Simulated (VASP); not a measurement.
# Si12Cl in VASP: single point with PBE+D3(BJ)

Aim: the single point of Si12Cl with PBE+D3(BJ).

Program: VASP 6.6.1. These are calculated values, not measurements. Logs are shortened: lines on timing, memory, paths and dates and some standing lists are left out, and cuts for length are marked.

### 1 The cell of the first run

The cell holds a slab with vacuum, 13 atoms: a = 7.667 Å, b = 5.421 Å, c = 20.788 Å, α = 90.00°, β = 90.00°, γ = 90.00°.

### 2 Single point, PBE+D3(BJ), collinear spin

Contents of INCAR:

```
ALGO = Normal
DIPOL = 0.5 0.5 0.298
EDIFF = 1E-6
ENCUT = 400
GGA = PE
GGA_COMPAT = F
IDIPOL = 3
ISIF = 2
ISMEAR = 0
ISPIN = 2
IVDW = 12
LASPH = T
LCHARG = F
LDIPOL = T
LORBIT = 11
LREAL = F
LWAVE = F
MAGMOM = 0 0 0 0 0 0 0 0 0 0 0 0 1
NBANDS = 44
NELM = 200
NELMDL = -8
PREC = Accurate
SIGMA = 0.05
```

Contents of KPOINTS:

```
k-points
0
Gamma
  4 5 1
```

Contents of POSCAR:

```
Si12Cl
1.0
    7.6666885535      0.0000000000      0.0000000000
    0.0000000000      5.4211674654      0.0000000000
    0.0000000000      0.0000000000     20.7877550826
Si Cl
12 1
Direct
    0.2500000000      0.0000000000      0.1924209701
    0.7500000000      0.0000000000      0.1924209701
    0.0000000000      0.2500000000      0.1924209701
    0.5000000000      0.2500000000      0.1924209701
    0.0000000000      0.5038841154      0.2822006338
    0.5000000000      0.5038841154      0.2822006338
    0.2500000000      0.7461158846      0.2822006338
    0.7500000000      0.7461158846      0.2822006338
    0.2500000000      0.0086034078      0.3698213228
    0.7500000000      0.0086034078      0.3698213228
    0.0000000000      0.2413965922      0.3698213228
    0.5000000000      0.2413965922      0.3698213228
    0.5000000000      0.0086034078      0.4900844291
```

Potentials or basis: VASP PAW PBE potentials, release 64 (Si, Cl).

Started as:

```sh
cat potpaw_PBE.64/Si/POTCAR potpaw_PBE.64/Cl/POTCAR > POTCAR
mpirun -np 1 vasp_std > vasp.out
```

OUTCAR:

```text
EDIFF = 1E-6
   ENCUT = 400
   GGA = PE
   ISIF = 2
   ISMEAR = 0
   ISPIN = 2
   IVDW = 12
   LASPH = T
   LORBIT = 11
   LREAL = F
   NELM = 200
   NELMDL = -8
   PREC = Accurate
 IVDW          = 12

 ion  position               nearest neighbor table
   1  0.250  0.000  0.192-   7 2.32   4 2.35   3 2.35
   2  0.750  0.000  0.192-   8 2.32   4 2.35   3 2.35
   3  0.000  0.250  0.192-   5 2.32   2 2.35   1 2.35
   4  0.500  0.250  0.192-   6 2.32   2 2.35   1 2.35
   5  0.000  0.504  0.282-  11 2.31   3 2.32   8 2.32   7 2.32
   6  0.500  0.504  0.282-  12 2.31   4 2.32   8 2.32   7 2.32
   7  0.250  0.746  0.282-   9 2.31   1 2.32   6 2.32   5 2.32
   8  0.750  0.746  0.282-  10 2.31   2 2.32   6 2.32   5 2.32
   9  0.250  0.009  0.370-  11 2.29  12 2.29   7 2.31
  10  0.750  0.009  0.370-  11 2.29  12 2.29   8 2.31
  11  0.000  0.241  0.370-   9 2.29  10 2.29   5 2.31
  12  0.500  0.241  0.370-   9 2.29  10 2.29   6 2.31  13 2.80
  13  0.500  0.009  0.490-  12 2.80

  LATTYP: Found a simple orthorhombic cell.
 ALAT       =     5.4211674654
 B/A-ratio  =     1.4142135624
 C/A-ratio  =     3.8345532056

  Lattice vectors:

 A1 = (   0.0000000000,  -5.4211674654,   0.0000000000)
 A2 = (   7.6666885535,   0.0000000000,   0.0000000000)
 A3 = (   0.0000000000,   0.0000000000,  20.7877550826)

Analysis of symmetry for initial positions (statically):
=====================================================================
 Subroutine PRICEL returns:
 Original cell was already a primitive cell.

 Routine SETGRP: Setting up the symmetry group for a
 simple orthorhombic supercell.

 Subroutine GETGRP returns: Found  2 space group operations
 (whereof  2 operations were pure point group operations)
 out of a pool of  8 trial point group operations.

The static configuration has the point symmetry C_1h.

Analysis of symmetry for dynamics (positions and initial velocities):
=====================================================================
 Subroutine PRICEL returns:
 Original cell was already a primitive cell.

 Routine SETGRP: Setting up the symmetry group for a
 simple orthorhombic supercell.

 Subroutine GETGRP returns: Found  2 space group operations
 (whereof  2 operations were pure point group operations)
 out of a pool of  8 trial point group operations.

The dynamic configuration has the point symmetry C_1h.

Analysis of structural, dynamic, and magnetic symmetry:
=====================================================================
 Subroutine PRICEL returns:
 Original cell was already a primitive cell.

 Routine SETGRP: Setting up the symmetry group for a
 simple orthorhombic supercell.

 Subroutine GETGRP returns: Found  2 space group operations
 (whereof  2 operations were pure point group operations)
 out of a pool of  8 trial point group operations.

The overall configuration has the point symmetry C_1h.

 Subroutine INISYM returns: Found  2 space group operations
 (whereof  2 operations are pure point group operations),
 and found     1 'primitive' translations

----------------------------------------------------------------------------------------

                                     Primitive cell

  volume of cell :     863.9890

  direct lattice vectors                    reciprocal lattice vectors
     7.666688554  0.000000000  0.000000000     0.130434410  0.000000000  0.000000000
     0.000000000  5.421167465  0.000000000     0.000000000  0.184462112  0.000000000
     0.000000000  0.000000000 20.787755083     0.000000000  0.000000000  0.048105243

  length of vectors
     7.666688554  5.421167465 20.787755083     0.130434410  0.184462112  0.048105243

[... 85 lines left out ...]
   NELM   =    200;   NELMIN=  2; NELMDL= -8     # of ELM steps
   EDIFF  = 0.1E-05   stopping-criterion for ELM
   LREAL  =      F    real-space projection
   EDIFFG = 0.1E-04   stopping-criterion for IOM
   NSW    =      0    number of steps for IOM
   IBRION =     -1    ionic relax: 0-MD 1-quasi-New 2-CG
   NFREE  =      0    steps in history (QN), initial steepest desc. (CG)
   ISIF   =      2    stress and relaxation
   ISYM   =      2    0-nonsym 1-usesym 2-fastsym
   POTIM  = 0.5000    time-step for ionic-motion
   TEBEG  =    0.0;   TEEND  =   0.0 temperature during run
   PSTRESS=    0.0 pullay stress
   NELECT =      55.0000    total number of electrons
   NUPDOWN=      -1.0000    fix difference up-down
   EMIN   =  10.00;   EMAX   =-10.00  energy-range for DOS
   EFERMI =   0.00;   METHOD = LEGACY
   ISMEAR =     0;   SIGMA  =   0.05  broadening in eV -4-tet -1-fermi 0-gaus
   EFERMI_NEDOS =   21; number of points for ismear=-14 and -15
   IALGO  =     38    algorithm
   IMIX   =      4    mixing-type and parameters
     AMIX     =   0.40;   BMIX     =  1.00
     AMIX_MAG =   1.60;   BMIX_MAG =  1.00
  volume/ion in A,a.u.               =      66.46       448.50
  Fermi-wavevector in a.u.,A,eV,Ry     =   0.653672  1.235260  5.813587  0.427287
  Thomas-Fermi vector in A             =   1.723986
   LORBIT       =     11    0 simple, 1 ext, 2 COOP (PROOUT), +10 PAW based schemes
   GGA     = PE    functional components
   LHFCALC =     F    Hartree Fock is set to
   AEXX    =    0.0000 exact exchange contribution
   IVDW    =    12    specifies the selected vdW correction
   LEPSILON=     F    determine dielectric tensor
   LRPA    =     F    only Hartree local field effects (RPA)
 spin polarized calculation
 Gauss-broadening in eV      SIGMA  =   0.05
  energy-cutoff  :      400.00
  volume of cell :      863.99
 maximum number of plane-waves:     15729
   NGX = 25   NGY = 17   NGZ = 67

 dipolmoment           0.000000      0.000000     -0.265921 electrons x Angstroem

 number of electron      55.0000002 magnetization       0.0019535

 dipolmoment           0.000000      0.000000      0.341046 electrons x Angstroem

 Free energy of the ion-electron system (eV)
  ---------------------------------------------------
  ext. energy  EPLUGINS =         0.00000000
  ---------------------------------------------------
  free energy    TOTEN  =       -59.32103876 eV

  energy without entropy =      -59.30549806  energy(sigma->0) =      -59.31326841

 E-fermi :  -2.1757     XC(G=0):  -3.6850

 val. band max:       -2.1816968408   @ k =   0.5000   0.0000   0.0000
 cond. band min:      -2.1671610553   @ k =   0.0000   0.4000   0.0000
 fundamental gap:      0.0145357854
 Fermi energy:        -2.1757107982

 spin component 1

 k-point     1 :       0.0000    0.0000    0.0000
  band No.  band energies     occupation
      1     -15.8880      1.00000
      2     -13.6106      1.00000
      3     -11.7579      1.00000
      4     -11.5455      1.00000
      5     -11.5312      1.00000
      6     -10.2978      1.00000
[... 367 lines left out ...]
     38       1.4671      0.00000
     39       2.2730      0.00000
 Fermi energy:        -2.1757107982

 spin component 2

 k-point     1 :       0.0000    0.0000    0.0000
  band No.  band energies     occupation
      1     -15.8880      1.00000
      2     -13.6105      1.00000
      3     -11.7578      1.00000
      4     -11.5453      1.00000
      5     -11.5311      1.00000
      6     -10.2977      1.00000
[... 367 lines left out ...]
     38       1.4672      0.00000
     39       2.2731      0.00000
 [bands above 39 left out]

------------------------ aborting loop because EDIFF is reached ----------------------------------------

 vacuum level on the upper side and lower side of the slab       (xc-potential included)         0.604        -0.845

 Edisp (eV)   -3.16115

 E8    (eV) :    -1.3648

  FORCE on cell =-STRESS in cart. coord.  units (eV):
  Direction    XX          YY          ZZ          XY          YZ          ZX
  --------------------------------------------------------------------------------------
  -------------------------------------------------------------------------------------
  Total       0.82405     1.12898    -1.56200     0.00000     0.79028     0.00000
  in kB       1.52811     2.09357    -2.89657     0.00000     1.46550     0.00000
  external pressure =        0.24 kB  Pullay stress =        0.00 kB

 VOLUME and BASIS-vectors are now :
 -----------------------------------------------------------------------------
  energy-cutoff  :      400.00
  volume of cell :      863.99
      direct lattice vectors                 reciprocal lattice vectors
     7.666688554  0.000000000  0.000000000     0.130434410  0.000000000  0.000000000
     0.000000000  5.421167465  0.000000000     0.000000000  0.184462112  0.000000000
     0.000000000  0.000000000 20.787755083     0.000000000  0.000000000  0.048105243

 POSITION                                       TOTAL-FORCE (eV/Angst)
 -----------------------------------------------------------------------------------
      1.91667      0.00000      4.00000        -0.121001      0.451322     -0.005323
      5.75002      0.00000      4.00000         0.121001      0.451322     -0.005323
      0.00000      1.35529      4.00000         0.000000     -0.551230     -0.113963
      3.83334      1.35529      4.00000         0.000000     -0.394482      0.094587
      0.00000      2.73164      5.86632         0.000000     -0.163296     -0.007932
      3.83334      2.73164      5.86632         0.000000      0.202287     -0.105947
      1.91667      4.04482      5.86632        -0.005746     -0.005650     -0.078602
      5.75002      4.04482      5.86632         0.005746     -0.005650     -0.078602
      1.91667      0.04664      7.68776         0.229678      0.044995      0.167745
      5.75002      0.04664      7.68776        -0.229678      0.044995      0.167745
      0.00000      1.30865      7.68776         0.000000      0.088943      0.331952
      3.83334      1.30865      7.68776         0.000000     -0.436142      0.479740
      3.83334      0.04664     10.18776         0.000000      0.272587     -0.846075
 -----------------------------------------------------------------------------------
    total drift:                                0.000000     -0.000020     -0.000531

  FREE ENERGIE OF THE ION-ELECTRON SYSTEM (eV)
  ---------------------------------------------------
  free  energy   TOTEN  =       -62.4821880445 eV

  energy  without entropy=      -62.4666473420  energy(sigma->0) =      -62.47441769

 vacuum level on the upper side and lower side of the slab         4.019         2.540

 total charge

# of ion       s       p       d       tot
------------------------------------------
    1        0.808   0.837   0.000   1.645
    2        0.808   0.837   0.000   1.645
    3        0.807   0.837   0.000   1.644
    4        0.812   0.832   0.000   1.644
    5        0.780   0.916   0.000   1.696
    6        0.781   0.925   0.000   1.706
    7        0.780   0.921   0.000   1.701
    8        0.780   0.921   0.000   1.701
    9        0.810   0.836   0.000   1.647
   10        0.810   0.836   0.000   1.647
   11        0.803   0.864   0.000   1.667
   12        0.804   0.827   0.000   1.632
   13        1.612   3.403   0.000   5.015
--------------------------------------------------
tot         11.194  13.794   0.000  24.987

 magnetization (x)

# of ion       s       p       d       tot
------------------------------------------
    1        0.000   0.000   0.000   0.000
    2        0.000   0.000   0.000   0.000
    3       -0.000   0.000   0.000   0.000
    4        0.000   0.000   0.000   0.000
    5        0.000   0.000   0.000   0.000
    6        0.000   0.000   0.000   0.000
    7        0.000   0.000   0.000   0.000
    8        0.000   0.000   0.000   0.000
    9        0.000   0.000   0.000   0.000
   10        0.000   0.000   0.000   0.000
   11        0.000   0.000   0.000   0.000
   12        0.000   0.000   0.000   0.000
   13        0.000  -0.000   0.000  -0.000
--------------------------------------------------
tot          0.000   0.001   0.000   0.001
```

Run time: 62 min. Hardware: 1 thread of Intel Xeon 8259CL, shared host; peak memory 0.94 GiB.

What came out:

- Free energy: -62.4822 eV
- Largest force: 0.889 eV/Å
- Net moment: 0.00 μB per cell
- Valence electrons inside the program's atomic spheres: Si 1.65, 1.64, 1.70, 1.71, 1.67, 1.63 (each value once); Cl 5.01
- Dispersion energy per atom: -0.243 eV

Forces in eV/Å, atoms in the order of the input:
```
Si  -0.121  0.451 -0.005
Si   0.121  0.451 -0.005
Si   0.000 -0.551 -0.114
Si   0.000 -0.394  0.095
Si   0.000 -0.163 -0.008
Si   0.000  0.202 -0.106
Si  -0.006 -0.006 -0.079
Si   0.006 -0.006 -0.079
Si   0.230  0.045  0.168
Si  -0.230  0.045  0.168
Si   0.000  0.089  0.332
Si   0.000 -0.436  0.480
Cl   0.000  0.273 -0.846
```

Levels at points of the mesh, in eV from the Fermi level:
Spin up:
| k point | band 24 | band 25 | band 26 | band 27 | band 28 | band 29 | band 30 | band 31 | band 32 | band 33 |
| --- | --- | --- | --- | --- | --- | --- | --- | --- | --- | --- |
| (0.00, 0.00, 0.00) | -0.80 | -0.63 | -0.33 | -0.29 | -0.23 | 0.27 | 0.72 | 0.73 | 1.19 | 2.08 |
| (0.50, 0.00, 0.00) | -1.42 | -0.72 | -0.71 | -0.14 | -0.01 | 0.02 | 0.33 | 1.68 | 1.70 | 2.69 |
Spin down:
| k point | band 24 | band 25 | band 26 | band 27 | band 28 | band 29 | band 30 | band 31 | band 32 | band 33 |
| --- | --- | --- | --- | --- | --- | --- | --- | --- | --- | --- |
| (0.00, 0.00, 0.00) | -0.80 | -0.63 | -0.33 | -0.29 | -0.23 | 0.27 | 0.72 | 0.73 | 1.19 | 2.08 |
| (0.50, 0.00, 0.00) | -1.42 | -0.72 | -0.71 | -0.14 | -0.01 | 0.02 | 0.33 | 1.68 | 1.70 | 2.69 |
